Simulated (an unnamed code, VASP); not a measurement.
TaWC2: VASP beside the unnamed code

INCAR

```
ALGO = Normal
EDIFF = 1E-6
ENCUT = 520
GGA = PE
ISIF = 2
ISMEAR = -1
LASPH = True
LCHARG = False
LREAL = False
LWAVE = False
NBANDS = 24
NELM = 60
PREC = Accurate
SIGMA = 0.05
```

KPOINTS

```
k-points
0
Gamma
  10 10 10
```

POSCAR

```
TaWC2
1.0
    1.6026836620      0.9253098436      5.2016768326
   -1.6026836620      0.9253098436      5.2016768326
    0.0000000000     -1.8506196874      5.2016768326
W Ta C
1 1 2
Direct
    0.0000000000      0.0000000000      0.0000000000
    0.5000000000      0.5000000000      0.5000000000
    0.2509330000      0.2509330000      0.2509330000
    0.7490670000      0.7490670000      0.7490670000
```

Contents of input.yaml:

```yaml
crystal:
  lattice:
    - [1.602683662, 0.9253098436, 5.2016768326]
    - [-1.602683662, 0.9253098436, 5.2016768326]
    - [0.0, -1.8506196874, 5.2016768326]
  atoms:
    - { symbol: W, position: [0.0, 0.0, 0.0] }
    - { symbol: Ta, position: [0.5, 0.5, 0.5] }
    - { symbol: C, position: [0.250933, 0.250933, 0.250933] }
    - { symbol: C, position: [0.749067, 0.749067, 0.749067] }
hamiltonian:
  xc: pbe
  pseudopotentials: { kind: paw }
kpoints:
  mp_grid: { grid: [10, 10, 10] }
scf:
  occupations: { method: fermi_dirac, width: 0.05 }
output:
  forces: true
  stress: true
  eigenvalues: true
  write_density: true
  write_potential: true
  elf: true
  volumetric_format: npy
```

Alike in both runs: task single point; functional PBE; k mesh 10 × 10 × 10; occupations fermi-dirac, width 0.05 eV; no spin polarisation.

|  | VASP | unnamed code |
| --- | --- | --- |
| version | VASP 6.6.1 | unnamed code |
| potentials or method | VASP PAW PBE potentials, release 64 (W_sv, Ta_pv, C) | unnamed-code PAW |
| plane-wave cutoff (eV) | 520 | 420 |
| valence electrons in the cell | 33 | 35 |

```csv
,VASP,unnamed code,unnamed code less VASP
gap on the k mesh at the Fermi level (eV),none,none,-
pressure (GPa),-19.2,-19.7,-0.55
"traceless stress, the component that is largest in VASP (GPa)",0.09,0.06,-0.025
rms of the force components (eV/Å),0.019,0.016,-0.0028
```

Atom by atom the forces differ by 0.003 eV/Å (rms over components). A gap of «none» marks a metal or a gap that the smearing closes. With one functional, cell and mesh, what is left measures potentials, basis and numerics. VASP's potentials hold 33 valence electrons a cell and the unnamed code's 35, so a difference there can come from the potentials and not from the codes.

Neither program's run includes spin-orbit coupling.

Run times:

|  | VASP | unnamed code |
| --- | --- | --- |
| wall time | not given | 3.7 s |
| run on | 1 core | 2 threads |
| processor | Intel Xeon 8259CL | Arm Neoverse V2 |
| launch command | `mpirun -np 1 vasp_std > vasp.out` | `dft run input.yaml --threads 2 --pin off --max-ram 5632MiB --backend cpu --events-out ev --progress --plain --runs-dir out` |

Each time is that of a single run on a shared host, so it is rough. A time includes anything else that the run computed. The unnamed code was a development build.
